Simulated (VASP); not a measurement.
A run of VASP 6.6.1 is set up as follows.

INCAR

```
PREC = Accurate ; ENCUT = 520
EDIFF = 1E-7 ; ISMEAR = 0
SIGMA = 0.03 ; LREAL = F
LASPH = T ; NELM = 80
ALGO = Normal ; ISIF = 2
LWAVE = F ; LCHARG = F
NBANDS = 21
```

File KPOINTS:

```
regular mesh
0
Gamma
  12 12 6
```

Contents of POSCAR:

```
Mg2CdN2
1.0
    3.4107672875      0.0000000000      0.0000000000
   -1.7053836437      2.9538111174      0.0000000000
    0.0000000000      0.0000000000      5.7444777661
Mg Cd N
2 1 2
Direct
    0.6666666667      0.3333333333      0.1534420000
    0.3333333333      0.6666666667      0.8465580000
    0.0000000000      0.0000000000      0.5000000000
    0.6666666667      0.3333333333      0.7722310000
    0.3333333333      0.6666666667      0.2277690000
```

Potentials or basis: VASP PAW LDA potentials, release 64 (Mg, Cd, N).

Command:

```console
$ cat potpaw_LDA.64/Mg/POTCAR potpaw_LDA.64/Cd/POTCAR potpaw_LDA.64/N/POTCAR > POTCAR
$ mpirun -np 1 vasp_std > vasp.out
```

Predict the largest force.

0.310 eV/Å.

Predict the band gap on the k mesh.

0.97 eV (least direct gap 1.34 eV).

Forces in eV/Å, atoms in the order of the input:
```
Mg   0.000  0.000 -0.086
Mg   0.000  0.000  0.086
Cd   0.000  0.000  0.000
N    0.000  0.000 -0.310
N    0.000  0.000  0.310
```

Caveat: the cell differs from its parent crystal (strain -0.040 along x and y, -0.040 along z). A k mesh can miss the band edges.

Time and hardware: the LDA single point behind this (5 atoms in its input) took 75 s of wall time on one MPI rank of AMD EPYC 9R45 (Zen 5). The host was shared with other jobs, which can slow a run.
